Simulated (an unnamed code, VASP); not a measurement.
# CuO: VASP beside the unnamed code

The input INCAR:

```
SYSTEM = CuO
ALGO = Normal
EDIFF = 1E-6
ENCUT = 520
GGA = PE
ISIF = 2
ISMEAR = -1
ISPIN = 2
LASPH = .True.
LCHARG = .False.
LDAU = .True.
LDAUJ = 0 0
LDAUL = 2 -1
LDAUPRINT = 1
LDAUTYPE = 2
LDAUU = 6.1 0
LMAXMIX = 4
LORBIT = 11
LREAL = .False.
LWAVE = .False.
MAGMOM = 1 0 0 0
NBANDS = 29
NELM = 150
PREC = Accurate
SIGMA = 0.1
```

The input KPOINTS:

```
k-points
0
Gamma
  8 8 5
  0 0 0
```

POSCAR

```
CuO
1.0
    2.3416000000     -1.7144000000      0.0000000000
    2.3416000000      1.7144000000      0.0000000000
   -0.8297400000      0.0000000000      5.0621500000
Cu O
2 2
Direct
    0.0000000000      0.5000000000      0.0000000000
    0.5000000000      0.0000000000      0.5000000000
    0.5719000000      0.4281000000      0.2500000000
    0.4281000000      0.5719000000      0.7500000000
```

Input for the unnamed code:

```yaml
crystal:
  lattice:
    - [2.3416, -1.7144, 0.0]
    - [2.3416, 1.7144, 0.0]
    - [-0.82974, 0.0, 5.06215]
  atoms:
    - { symbol: Cu, position: [0.0, 0.5, 0.0], spin: 1.0 }
    - { symbol: Cu, position: [0.5, 0.0, 0.5] }
    - { symbol: O, position: [0.5719, 0.4281, 0.25] }
    - { symbol: O, position: [0.4281, 0.5719, 0.75] }
magnetization:
  spin_polarized: true
hamiltonian:
  xc: pbe
  pseudopotentials: { kind: paw }
  hubbard: { sites: [{ species: Cu, l: d, u_eff: 6.1 }] }
basis:
  ecutwfc: 420
kpoints:
  mp_grid: { grid: [8, 8, 5] }
scf:
  occupations: { method: fermi_dirac, width: 0.1 }
  lower_state_search: "off"
output:
  forces: true
  stress: true
```

Alike in both runs: task single point; functional PBE; k mesh 8 × 8 × 5; occupations fermi-dirac, width 0.1 eV; collinear spin; Hubbard terms Cu d U = 6.1 eV.

|  | VASP | unnamed code |
| --- | --- | --- |
| version | VASP 6.6.1 | unnamed code |
| potentials or method | VASP PAW PBE potentials, release 64 (Cu, O) | PAW, plane waves, scalar-relativistic |
| plane-wave cutoff (eV) | 520 | 420 |
| valence electrons in the cell | 34 | 50 |

The unnamed code gave:

* pressure (GPa): 8.9
* traceless stress, the component that is largest in VASP (GPa): 0.40
* rms of the force components (eV/Å): 0.068
* net moment per atom (μB): 0.00
* size of the moment on the site where the two differ most (μB): 0.58

Q: Estimate VASP's values.

A: Pressure (GPa): 3.3; traceless stress, the component that is largest in VASP (GPa): 1.32; rms of the force components (eV/Å): 0.055; net moment per atom (μB): 0.00; size of the moment on the site where the two differ most (μB): 0.64.

Site moments also hang on the region over which each program counts them. The programs project onto different local orbitals, so the same U acts differently, and such runs can settle in different states. Atom by atom the forces differ by 0.013 eV/Å (rms over components). VASP's potentials hold 34 valence electrons a cell and the unnamed code's 50, so a difference there can come from the potentials and not from the codes. The unnamed code's warnings: seeded moment not kept.
